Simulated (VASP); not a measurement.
The system is HoNb3I.

```
Ho Nb I
1.0
     4.87416    0.00000    0.00000
     0.00000    4.87416    0.00000
     0.00000    0.00000    4.87416
Ho Nb I
1 3 1
Direct
  0.00000 0.00000 0.00000
  0.50000 0.00000 0.00000
  0.00000 0.50000 0.00000
  0.00000 0.00000 0.50000
  0.50000 0.50000 0.50000
```

The cell was generated, and may not be a known phase.

```yaml
Program: VASP 6.6.1
Task: relaxation of cell and atoms
Functional: PBE
Potentials_or_basis: VASP PAW PBE potentials, release 64 (Ho_3, Nb_sv, I), 4f in core
Cutoff: 500 eV
k_mesh: 4 × 4 × 4
Occupations: gaussian, width 0.1 eV
Spin: no spin polarisation
```

At the start: pressure 11.3 GPa; volume 23.16 Å³/atom.

Where does the relaxation end?

Over 3 steps the energy falls by 102.3 meV/atom and the volume is 26.44 Å³/atom (+14.2 %); space group Pm-3m (No. 221, to 0.1 Å) before and after.

The path:
```csv
step,energy change (eV),largest force (eV/Å),pressure (GPa),volume (Å³)
1,0.0000,0.0000,11.26,115.80
2,-0.2894,0.0000,-4.93,145.27
3,-0.5117,0.0000,-0.06,132.20
```

Final structure:
```
CELL_PARAMETERS angstrom
5.09425 0.00000 0.00000
0.00000 5.09425 0.00000
0.00000 0.00000 5.09425
ATOMIC_POSITIONS crystal
Ho 0.00000 0.00000 0.00000
Nb 0.50000 0.00000 0.00000
Nb 0.00000 0.50000 0.00000
Nb 0.00000 0.00000 0.50000
I 0.50000 0.50000 0.50000
```

Caveat: an odd number of electrons without spin polarisation forces a metal; a magnetic or distorted state may lie lower; the run has no spin polarisation.

Time and hardware: the PBE cell relaxation behind this (5 atoms in its input) took 3.8 min (wall time) on one MPI rank of Intel Xeon Platinum 8259CL (Skylake/Cascade Lake). Launch command: `mpirun -np 1 vasp_std > vasp.out`. The host was shared with other jobs, which can slow a run.
